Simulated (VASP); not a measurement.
# Ge in VASP: notebook

The runs below take Ge through single point, relaxation of cell and atoms, with PBE.

Program: VASP 6.6.1. These are calculated values, not measurements. Logs are shortened: lines on timing, memory, paths and dates and some standing lists are left out, and cuts for length are marked.

### Step 1. The cell of the first run

Symmetry: P6_3/mmc, No. 194, hexagonal system. Conventional cell: a = 2.988 Å, b = 2.988 Å, c = 5.007 Å, α = 90.00°, β = 90.00°, γ = 120.00°. Ge (site symmetry -6m2) has 12 Ge at 2.99 to 3.04 Å within 3.9 Å.

This isn't the form of Ge at room conditions, which is diamond.

### Step 2. Single point, PBE

Contents of INCAR:

```
PREC = Accurate ; ENCUT = 520
EDIFF = 1E-7 ; ISMEAR = 0
SIGMA = 0.1 ; LREAL = F
LASPH = T ; NELM = 100
ALGO = Normal ; ISIF = 2
LWAVE = F ; LCHARG = F
GGA = PE ; NBANDS = 21
```

Contents of KPOINTS:

```
regular mesh
0
Gamma
  21 21 12
```

Contents of POSCAR:

```
Ge
1.0
    2.9877195728      0.0000000000      0.0000000000
   -1.4938597864      2.5874410495      0.0000000000
    0.0000000000      0.0000000000      5.0067629037
Ge
2
Direct
    0.3333333333      0.6666666667      0.2500000000
    0.6666666667      0.3333333333      0.7500000000
```

Potentials or basis: VASP PAW PBE potentials, release 64 (Ge_d).

Launch:

```console
cat potpaw_PBE.64/Ge_d/POTCAR > POTCAR
mpirun -np 1 vasp_std > vasp.out
```

OUTCAR:

```text
PREC = Accurate
   ENCUT = 520
   EDIFF = 1E-7
   ISMEAR = 0
   LREAL = F
   LASPH = T
   NELM = 100
   ISIF = 2
   GGA = PE

 ion  position               nearest neighbor table
   1  0.333  0.667  0.250-
   2  0.667  0.333  0.750-

  LATTYP: Found a hexagonal cell.
 ALAT       =     2.9877195728
 C/A-ratio  =     1.6757807357

  Lattice vectors:

 A1 = (   2.9877195728,   0.0000000000,   0.0000000000)
 A2 = (  -1.4938597864,   2.5874410495,   0.0000000000)
 A3 = (   0.0000000000,   0.0000000000,   5.0067629037)

Analysis of symmetry for initial positions (statically):
=====================================================================
 Subroutine PRICEL returns:
 Original cell was already a primitive cell.

 Routine SETGRP: Setting up the symmetry group for a
 hexagonal supercell.

 Subroutine GETGRP returns: Found 24 space group operations
 (whereof 12 operations were pure point group operations)
 out of a pool of 24 trial point group operations.

The static configuration has the point symmetry D_3d.
 The point group associated with its full space group is D_6h.

Analysis of symmetry for dynamics (positions and initial velocities):
=====================================================================
 Subroutine PRICEL returns:
 Original cell was already a primitive cell.

 Routine SETGRP: Setting up the symmetry group for a
 hexagonal supercell.

 Subroutine GETGRP returns: Found 24 space group operations
 (whereof 12 operations were pure point group operations)
 out of a pool of 24 trial point group operations.

The dynamic configuration has the point symmetry D_3d.
 The point group associated with its full space group is D_6h.

 Subroutine INISYM returns: Found 24 space group operations
 (whereof 12 operations are pure point group operations),
 and found     1 'primitive' translations

----------------------------------------------------------------------------------------

                                     Primitive cell

  volume of cell :      38.7050

  direct lattice vectors                    reciprocal lattice vectors
     2.987719573  0.000000000  0.000000000     0.334703434  0.193241118  0.000000000
    -1.493859786  2.587441050  0.000000000     0.000000000  0.386482235  0.000000000
     0.000000000  0.000000000  5.006762904     0.000000000  0.000000000  0.199729849

  length of vectors
     2.987719573  2.987719573  5.006762904     0.386482235  0.386482235  0.199729849

  position of ions in fractional coordinates (direct lattice)
     0.333333333  0.666666667  0.250000000
     0.666666667  0.333333333  0.750000000

  ion indices of the primitive-cell ions
   primitive index   ion index
                 1           1
                 2           2

----------------------------------------------------------------------------------------

 KPOINTS: regular mesh

Automatic generation of k-mesh.
 Grid dimensions read from file:
 generate k-points for:   21   21   12

 Generating k-lattice:

  Cartesian coordinates                     Fractional coordinates (reciprocal lattice)
     0.015938259  0.009201958  0.000000000     0.047619048  0.000000000  0.000000000
     0.000000000  0.018403916  0.000000000     0.000000000  0.047619048  0.000000000
     0.000000000  0.000000000  0.016644154     0.000000000  0.000000000  0.083333333

  Length of vectors
     0.018403916  0.018403916  0.016644154

  Shift w.r.t. Gamma in fractional coordinates (k-lattice)
     0.000000000  0.000000000  0.000000000

 Subroutine IBZKPT returns following result:
 ===========================================

 Found    336 irreducible k-points:

 Following reciprocal coordinates:
            Coordinates               Weight
  0.000000  0.000000  0.000000      1.000000
  0.047619  0.000000  0.000000      6.000000
  0.095238  0.000000  0.000000      6.000000
  0.142857  0.000000  0.000000      6.000000
  0.190476  0.000000  0.000000      6.000000
  0.238095  0.000000  0.000000      6.000000
[... 16 lines left out ...]
  0.142857  0.095238  0.000000     12.000000
  0.190476  0.095238  0.000000     12.000000
 [... further k-points ...]
   k-points           NKPTS =    336   k-points in BZ     NKDIM =    336   number of bands    NBANDS=     21
   number of dos      NEDOS =    301   number of ions     NIONS =      2
   total plane-waves  NPLWV =  23040
   dimension x,y,z NGX =    24 NGY =   24 NGZ =   40
   dimension x,y,z NGXF=    48 NGYF=   48 NGZF=   80
   ions per type =               2
   NGX,Y,Z   is equivalent  to a cutoff of  13.35, 13.35, 13.28 a.u.
   NGXF,Y,Z  is equivalent  to a cutoff of  26.71, 26.71, 26.56 a.u.
 SYSTEM =  unknown system
   PREC   = accura    normal or accurate (medium, high low for compatibility)
   ISTART =      0    job   : 0-new  1-cont  2-samecut
   ICHARG =      2    charge: 1-file 2-atom 10-const
   ISPIN  =      1    spin polarized calculation?
   LNONCOLLINEAR =      F non collinear calculations
   LSORBIT =      F    spin-orbit coupling
   LASPH  =      T    aspherical Exc in radial PAW
   ENCUT  =  520.0 eV  38.22 Ry    6.18 a.u.   5.56  5.56  9.31*2*pi/ulx,y,z
   NELM   =    100;   NELMIN=  2; NELMDL= -5     # of ELM steps
   EDIFF  = 0.1E-06   stopping-criterion for ELM
   LREAL  =      F    real-space projection
   EDIFFG = 0.1E-05   stopping-criterion for IOM
   NSW    =      0    number of steps for IOM
   IBRION =     -1    ionic relax: 0-MD 1-quasi-New 2-CG
   NFREE  =      0    steps in history (QN), initial steepest desc. (CG)
   ISIF   =      2    stress and relaxation
   ISYM   =      2    0-nonsym 1-usesym 2-fastsym
   POTIM  = 0.5000    time-step for ionic-motion
   TEBEG  =    0.0;   TEEND  =   0.0 temperature during run
   PSTRESS=    0.0 pullay stress
   NELECT =      28.0000    total number of electrons
   NUPDOWN=      -1.0000    fix difference up-down
   EMIN   =  10.00;   EMAX   =-10.00  energy-range for DOS
   EFERMI =   0.00;   METHOD = LEGACY
   ISMEAR =     0;   SIGMA  =   0.10  broadening in eV -4-tet -1-fermi 0-gaus
   EFERMI_NEDOS =   21; number of points for ismear=-14 and -15
   IALGO  =     38    algorithm
   IMIX   =      4    mixing-type and parameters
     AMIX     =   0.40;   BMIX     =  1.00
     AMIX_MAG =   1.60;   BMIX_MAG =  1.00
  volume/ion in A,a.u.               =      19.35       130.60
  Fermi-wavevector in a.u.,A,eV,Ry     =   1.469620  2.777179 29.385633  2.159783
  Thomas-Fermi vector in A             =   2.584975
   LORBIT       =      0    0 simple, 1 ext, 2 COOP (PROOUT), +10 PAW based schemes
   GGA     = PE    functional components
   LHFCALC =     F    Hartree Fock is set to
   AEXX    =    0.0000 exact exchange contribution
   IVDW    =     0    specifies the selected vdW correction
   LEPSILON=     F    determine dielectric tensor
   LRPA    =     F    only Hartree local field effects (RPA)
 non-spin polarized calculation
 Gauss-broadening in eV      SIGMA  =   0.10
  energy-cutoff  :      520.00
  volume of cell :       38.71
 maximum number of plane-waves:      1067
 NGX is ok and might be reduce to    24

 number of electron      28.0000008 magnetization

 Free energy of the ion-electron system (eV)
  ---------------------------------------------------
  ext. energy  EPLUGINS =         0.00000000
  ---------------------------------------------------
  free energy    TOTEN  =        -8.38039872 eV

  energy without entropy =       -8.37606179  energy(sigma->0) =       -8.37823025

 E-fermi :   6.5406     XC(G=0): -11.1729

 val. band max:        6.5276720213   @ k =   0.1905   0.1429   0.4167
 cond. band min:       6.5573181526   @ k =   0.1905   0.1905   0.0833
 fundamental gap:      0.0296461314
 Fermi energy:         6.5405951650

 k-point     1 :       0.0000    0.0000    0.0000
  band No.  band energies     occupation
      1     -18.2144      2.00000
      2     -18.2118      2.00000
      3     -18.2052      2.00000
      4     -18.2052      2.00000
      5     -18.1994      2.00000
      6     -18.1994      2.00000
[... 13 lines left out ...]
     20      19.2478      0.00000
     21      20.5861      0.00000

 k-point     2 :       0.0476    0.0000    0.0000
  band No.  band energies     occupation
      1     -18.2145      2.00000
      2     -18.2115      2.00000
      3     -18.2043      2.00000
      4     -18.2033      2.00000
      5     -18.1987      2.00000
      6     -18.1975      2.00000
[... 13 lines left out ...]
     20      19.1644      0.00000
     21      20.2126      0.00000

 k-point     3 :       0.0952    0.0000    0.0000
  band No.  band energies     occupation
      1     -18.2169      2.00000
      2     -18.2095      2.00000
      3     -18.2020      2.00000
      4     -18.1977      2.00000
      5     -18.1956      2.00000
      6     -18.1920      2.00000
[... 13 lines left out ...]
     20      19.6907      0.00000
     21      20.3825      0.00000

 k-point     4 :       0.1429    0.0000    0.0000
  band No.  band energies     occupation
      1     -18.2219      2.00000
      2     -18.2054      2.00000
      3     -18.2013      2.00000
      4     -18.1889      2.00000
      5     -18.1877      2.00000
      6     -18.1833      2.00000
[... 13 lines left out ...]
     20      19.5999      0.00000
     21      20.3865      0.00000

 k-point     5 :       0.1905    0.0000    0.0000
  band No.  band energies     occupation
      1     -18.2281      2.00000
      2     -18.2044      2.00000
      3     -18.1969      2.00000
      4     -18.1873      2.00000
      5     -18.1825      2.00000
      6     -18.1776      2.00000
[... 13 lines left out ...]
     20      18.6462      0.00000
     21      20.2531      0.00000
[... 382 lines left out ...]
     20      16.6881      0.00000
     21      19.1507      0.00000

 k-point    22 :       0.0952    0.0952    0.0000
  band No.  band energies     occupation
      1     -18.2169      2.00000
      2     -18.2134      2.00000
      3     -18.1951      2.00000
      4     -18.1933      2.00000
      5     -18.1826      2.00000
      6     -18.1823      2.00000
[... 13 lines left out ...]
     20      18.6654      0.00000
     21      19.5786      0.00000

 k-point    23 :       0.1429    0.0952    0.0000
  band No.  band energies     occupation
      1     -18.2214      2.00000
      2     -18.2107      2.00000
      3     -18.1935      2.00000
      4     -18.1881      2.00000
      5     -18.1858      2.00000
      6     -18.1858      2.00000
[... 13 lines left out ...]
     20      18.3530      0.00000
     21      19.2298      0.00000

 k-point    24 :       0.1905    0.0952    0.0000
  band No.  band energies     occupation
      1     -18.2276      2.00000
      2     -18.2069      2.00000
      3     -18.1951      2.00000
      4     -18.1913      2.00000
      5     -18.1889      2.00000
      6     -18.1753      2.00000
[... 13 lines left out ...]
     20      17.3918      0.00000
     21      19.5498      0.00000

 [... further k-points ...]

------------------------ aborting loop because EDIFF is reached ----------------------------------------

  FORCE on cell =-STRESS in cart. coord.  units (eV):
  Direction    XX          YY          ZZ          XY          YZ          ZX
  --------------------------------------------------------------------------------------
  -------------------------------------------------------------------------------------
  Total        0.0085817      0.0085817     -0.0019046     -0.0000000     -0.0000000      0.0000000
  in kB        0.3552347      0.3552347     -0.0788405     -0.0000000     -0.0000000      0.0000000
  external PRESSURE =       0.2105430 kB  Pullay stress =       0.0000000 kB

 VOLUME and BASIS-vectors are now :
 -----------------------------------------------------------------------------
  energy-cutoff  :      520.00
  volume of cell :       38.71
      direct lattice vectors                 reciprocal lattice vectors
     2.987719573  0.000000000  0.000000000     0.334703434  0.193241118  0.000000000
    -1.493859786  2.587441050  0.000000000     0.000000000  0.386482235  0.000000000
     0.000000000  0.000000000  5.006762904     0.000000000  0.000000000  0.199729849

 POSITION                                       TOTAL-FORCE (eV/Angst)
 -----------------------------------------------------------------------------------
     -0.00000      1.72496      1.25169        -0.000000      0.000000      0.000000
      1.49386      0.86248      3.75507         0.000000     -0.000000      0.000000
 -----------------------------------------------------------------------------------
    total drift:                               -0.000000      0.000000      0.000000

  FREE ENERGIE OF THE ION-ELECTRON SYSTEM (eV)
  ---------------------------------------------------
  free  energy   TOTEN  =        -8.3803987184 eV

  energy  without entropy=       -8.3760617907  energy(sigma->0) =       -8.37823025
```

Wall time 72 s (1 thread of Intel Xeon 6975P-C (Granite Rapids), shared host); peak memory 0.32 GiB.

What came out:

| Property | Result |
| --- | --- |
| Free energy | -8.3804 eV |
| Pressure | 0.0 GPa |
| Band gap on the k mesh | zero (bands 14 and 15 overlap by 9.80 eV) |

### Step 3. Relaxation of cell and atoms, PBE

This run uses another cell than the first one, of 19.10 Å³/atom.

Contents of INCAR:

```
ALGO = Normal ; EDIFF = 1E-6
EDIFFG = -0.01 ; ENCUT = 600
GGA = PE ; IBRION = 2
ISIF = 3 ; ISMEAR = 0
LASPH = T ; LCHARG = F
LREAL = F ; LWAVE = F
NELM = 80 ; NSW = 100
PREC = Accurate ; SIGMA = 0.1
```

Contents of KPOINTS:

```
k-points
0
Gamma
  21 21 12
```

Contents of POSCAR:

```
Ge
1.0
    2.9967013760      0.0000000000      0.0000000000
   -1.4983506880      2.5952195192      0.0000000000
    0.0000000000      0.0000000000      4.9123129440
Ge
2
Direct
    0.3333333333      0.6666666667      0.2500000000
    0.6666666667      0.3333333333      0.7500000000
```

Potentials or basis: VASP PAW PBE potentials, release 64 (Ge_d).

Launch:

```console
cat potpaw_PBE.64/Ge_d/POTCAR > POTCAR
mpirun -np 1 vasp_std > vasp.out
```

It took 4.8 min on 1 thread of Intel Xeon 6975P-C (Granite Rapids), shared host; peak memory 0.34 GiB.

It converged, with:

| Item | Value |
| --- | --- |
| Free energy | -8.3804 eV |
| Relaxed volume | 19.41 Å³/atom |
| Relaxed cell | a = 2.992 Å, b = 2.992 Å, c = 5.007 Å, α = 90.00°, β = 90.00°, γ = 120.00° |
| Space group after relaxing (to 0.1 Å) | P6_3/mmc (No. 194) |
| Energy gained by relaxing | 1.3 meV/atom |
| Ionic steps | 9 |
| Pressure after relaxing | -0.1 GPa |
| Band gap on the k mesh | zero (bands 14 and 15 overlap by 9.75 eV) |

The path:
```csv
step,energy change (eV),largest force (eV/Å),pressure (GPa),volume (Å³)
1,0.0000,0.0000,0.94,38.20
2,-0.0015,0.0000,-0.04,38.82
3,-0.0015,0.0000,-0.27,38.85
4,-0.0019,0.0000,0.18,38.66
5,-0.0019,0.0000,0.08,38.66
6,-0.0021,0.0000,0.17,38.69
7,-0.0025,0.0000,-0.08,38.80
8,-0.0025,0.0000,-0.07,38.81
9,-0.0025,0.0000,-0.06,38.82
```

Final structure:
```cif
data_structure
_symmetry_space_group_name_H-M 'P 1'
_symmetry_Int_Tables_number 1
_cell_length_a 2.9922
_cell_length_b 2.9922
_cell_length_c 5.0070
_cell_angle_alpha 90.000
_cell_angle_beta 90.000
_cell_angle_gamma 120.000
_cell_volume 38.82
loop_
_atom_site_label
_atom_site_type_symbol
_atom_site_fract_x
_atom_site_fract_y
_atom_site_fract_z
_atom_site_occupancy
Ge1 Ge 0.33333 0.66667 0.25000 1
Ge2 Ge 0.66667 0.33333 0.75000 1
```

Levels at points of the mesh, in eV from the Fermi level:
| k point | band 11 | band 12 | band 13 | band 14 | band 15 | band 16 | band 17 | band 18 |
| --- | --- | --- | --- | --- | --- | --- | --- | --- |
| (0.00, 0.00, 0.00) | -12.96 | -8.13 | -5.45 | 6.92 | 6.92 | 8.35 | 8.67 | 8.67 |
| (0.00, 0.00, 0.50) | -11.49 | -11.49 | 0.78 | 0.78 | 7.84 | 7.84 | 7.84 | 7.84 |

(Continued in part 2 of 3.)

The gap in the log of VASP goes by the Fermi energy; the results here count the filled bands.